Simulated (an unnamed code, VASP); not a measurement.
# One calculation of AlAs, two programs

```xyz
2
Lattice="0.0000 2.8304 2.8304 2.8304 0.0000 2.8304 2.8304 2.8304 0.0000" Properties=species:S:1:pos:R:3 pbc="T T T"
As    4.2456    4.2456    4.2456
Al    0.0000    0.0000    0.0000
```

Alike in both runs: task single point; functional PBE; k mesh 8 × 8 × 8; occupations gaussian, width 0.013 eV; no spin polarisation.

|  | VASP | unnamed code |
| --- | --- | --- |
| version | VASP 6.6.1 | unnamed code |
| potentials or method | VASP PAW PBE potentials, release 64 (As, Al), cutoff 500 eV | all-electron LAPW, scalar-relativistic |

```csv
,VASP,unnamed code,unnamed code less VASP
gap on the k mesh at the Fermi level (eV),1.43,1.44,+0.008
least direct gap on the mesh (eV),2.06,2.05,-0.008
pressure (GPa),2.8,2.6,-0.20
```

The unnamed code ran all-electron here, and VASP with PAW potentials.

Time and hardware:

|  | VASP | unnamed code |
| --- | --- | --- |
| wall time | not given | 10 s |
| run on | 1 core | 1 thread |
| processor | AMD EPYC 9R45 (Zen 5) | Arm Neoverse V1 |
| launch command | `mpirun -np 1 vasp_std > vasp.out` | `dft run input.yaml --threads 1 --pin off --max-ram 3072MiB --backend cpu --events-out ev --progress --plain --runs-dir out` |

Each run was timed once on a shared host, so it is rough. A run may also have computed things that aren't shown. The unnamed code was a development build.
